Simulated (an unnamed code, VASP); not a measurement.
**SrCd15Se16: VASP beside the unnamed code**

```
Sr Cd Se
1.0
     8.60000    0.00000    0.00000
    -4.30000    7.44782    0.00000
     0.00000    0.00000   14.04000
Sr Cd Se
1 15 16
Direct
  0.16667 0.33333 0.02752
  0.16667 0.33333 0.49018
  0.17626 0.83813 0.99571
  0.15830 0.82915 0.50490
  0.66187 0.32374 0.99571
  0.67085 0.34170 0.50490
  0.66187 0.83813 0.99571
  0.67085 0.82915 0.50490
  0.34122 0.15878 0.25895
  0.33258 0.16742 0.74315
  0.34122 0.68244 0.25895
  0.33258 0.66515 0.74315
  0.81756 0.15878 0.25895
  0.83485 0.16742 0.74315
  0.83333 0.66667 0.24521
  0.83333 0.66667 0.76145
  0.16667 0.33333 0.23252
  0.16667 0.33333 0.68064
  0.16867 0.83434 0.18502
  0.15982 0.82991 0.69078
  0.66566 0.33133 0.18502
  0.67009 0.34018 0.69078
  0.66566 0.83434 0.18502
  0.67009 0.82991 0.69078
  0.33768 0.16232 0.44545
  0.33643 0.16357 0.92996
  0.33768 0.67535 0.44545
  0.33643 0.67285 0.92996
  0.82465 0.16232 0.44545
  0.82715 0.16357 0.92996
  0.83333 0.66667 0.43310
  0.83333 0.66667 0.94759
```

Alike in both runs: functional PBE; k mesh 3 × 3 × 2; occupations fermi-dirac, width 0.01 eV; no spin polarisation.

The unnamed code relaxed the structure, and its values are those at the end. VASP's run is a single point on that final structure, the one shown.

```csv
,VASP,unnamed code
version,VASP 6.6.1,unnamed code
potentials or method,"VASP PAW PBE potentials, release 64 (Sr_sv, Cd, Se)","plane-wave PAW, scalar-relativistic"
plane-wave cutoff (eV),520,420
valence electrons in the cell,286,566
```

VASP gave:

| Property | Result |
| --- | --- |
| gap on the k mesh at the Fermi level (eV) | 0.79 |
| pressure (GPa) | 4.2 |
| rms of the force components (eV/Å) | 0.006 |

Q: What did the unnamed code give for the same quantities?

A: gap on the k mesh at the Fermi level (eV): 0.79; pressure (GPa): 3.9; rms of the force components (eV/Å): 0.001.

VASP's potentials hold 286 valence electrons a cell and the unnamed code's 566, so a difference there can come from the potentials and not from the codes. The unnamed code's warnings: stress scf threshold loose.

How long it took:

- unnamed code: 7.9 min of wall time on 4 threads of an Arm Neoverse V2, started by `dft run input.yaml --threads 4 --pin off --max-ram 8192MiB --backend cpu --events-out ev --progress --plain --runs-dir out`.

Each run was timed once on a shared host, so it is rough. The unnamed code's time covers its whole relaxation, of 8 steps. The unnamed code was a development build. These times show the scale of the cost.
